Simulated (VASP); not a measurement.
Write the native input for VASP 6.6.1 that does the following.

```yaml
Task: relaxation of cell and atoms
Functional: PBE
Potentials_or_basis: VASP PAW PBE potentials, release 64 (Al, O_h)
Cutoff: 910 eV
k_mesh: 14 × 14 × 4
Occupations: gaussian, width 0.1 eV
Spin: no spin polarisation
Dipole_correction: no
Further_INCAR_settings: ALGO = Normal; EDIFF = 1e-07; IBRION = 2; EDIFFG = -0.01; NSW = 100; ISIF = 3
```

The structure of Al2O lies in POSCAR:

```
Al2O
1.0
    2.6437759260      0.0000000000      0.0000000000
    0.0000000000      2.6437759260      0.0000000000
    0.0000000000      0.0000000000     13.9322979363
Al O
4 2
Direct
    0.0000000000      0.0000000000      0.8375647446
    0.0000000000      0.0000000000      0.1624352554
    0.0000000000      0.0000000000      0.5000000000
    0.5000000000      0.5000000000      0.0000000000
    0.5000000000      0.5000000000      0.2087510211
    0.5000000000      0.5000000000      0.7912489789
```

The cell was generated, and may not be a known phase.

These files were run (other wordings do the same):

INCAR

```
SYSTEM = Al2O
PREC = Accurate ; ENCUT = 910
EDIFF = 1E-7 ; ISMEAR = 0
SIGMA = 0.1 ; LREAL = .FALSE.
LASPH = .TRUE. ; NELM = 120
ALGO = Normal ; ISIF = 3
LWAVE = .FALSE. ; LCHARG = .FALSE.
GGA = PE ; IBRION = 2
NSW = 100 ; EDIFFG = -0.01
GGA_COMPAT = .FALSE. ; NELMIN = 4
```

KPOINTS

```
Automatic mesh
0
G
  14 14 4
  0 0 0
```

Potentials or basis: VASP PAW PBE potentials, release 64 (Al, O_h).

Command:

```bash
$ cat potpaw_PBE.64/Al/POTCAR potpaw_PBE.64/O_h/POTCAR > POTCAR
$ mpirun -np 1 vasp_std > vasp.out
```

Results of the run:

```json
{
 "Relaxed volume": "16.26 Å³/atom",
 "Relaxed cell": "a = 2.636 Å, b = 2.636 Å, c = 14.040 Å, α = 90.00°, β = 90.00°, γ = 90.00°",
 "Space group after relaxing (to 0.1 Å)": "P4/mmm (No. 123)",
 "Energy gained by relaxing": "1.5 meV/atom",
 "Ionic steps": "6",
 "Pressure after relaxing": "0.0 GPa",
 "Band gap on the k mesh": "zero (bands 12 and 13 overlap by 2.48 eV)"
}
```

It took 28 min on 1 thread of Intel(R) Xeon(R) Platinum 8259CL CPU @ 2.50GHz (Skylake/Cascade Lake), on a shared host, peak memory 0.57 GiB.
